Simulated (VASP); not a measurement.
Wanted: the native input for a VASP 6.6.1 run.

```yaml
Task: single point
Functional: PBEsol
Potentials_or_basis: VASP PAW PBE potentials, release 64 (Na_pv)
Cutoff: 500 eV
k_mesh: 8 × 8 × 6
Occupations: fermi-dirac, width 0.0272 eV
Spin: no spin polarisation
Dipole_correction: no
Further_INCAR_settings: ALGO = Normal; EDIFF = 1e-06; NBANDS = 14
```

The structure of Na lies in POSCAR:

```
Na
1.0
    3.7670000000      0.0000000000      0.0000000000
   -1.8835000000      3.2623176961      0.0000000000
    0.0000000000      0.0000000000      6.1540000000
Na
2
Direct
    0.3333333333      0.6666666667      0.2500000000
    0.6666666667      0.3333333333      0.7500000000
```

This isn't the form of Na at room conditions, which is bcc.

One way to write it, as run:

INCAR

```
SYSTEM = Na
PREC     = Accurate       ! precision mode
ENCUT    = 500            ! plane-wave cutoff, eV
EDIFF    = 1E-6           ! SCF threshold, eV
ISMEAR   = -1             ! smearing method
SIGMA    = 0.0272         ! smearing width, eV
LREAL    = .False.        ! projectors in reciprocal space
LASPH    = .True.         ! aspherical terms in the spheres
NELM     = 120            ! most SCF steps
ALGO     = Normal         ! electronic algorithm
ISIF     = 2              ! what is computed and relaxed
LWAVE    = .False.        ! write WAVECAR
LCHARG   = .False.        ! write CHGCAR
GGA      = PS             ! functional
NBANDS   = 14             ! bands
GGA_COMPAT= .False.
```

KPOINTS

```
Automatic mesh
0
Gamma
  8 8 6
  0 0 0
```

Potentials or basis: VASP PAW PBE potentials, release 64 (Na_pv).

Run with:

```bash
$ cat potpaw_PBE.64/Na_pv/POTCAR > POTCAR
$ mpirun -np 1 vasp_std > vasp.out
```

Results of the run:

```yaml
Pressure: -0.3 GPa
Band_gap_on_the_k_mesh: zero (bands 7 and 8 overlap by 3.86 eV)
```

Caveat: the PAW data sets were made with another functional, which shifts forces and pressure a little.

Wall time 29 s on 1 thread of Intel Xeon 8481C, with other jobs on the host, peak memory 0.19 GiB.
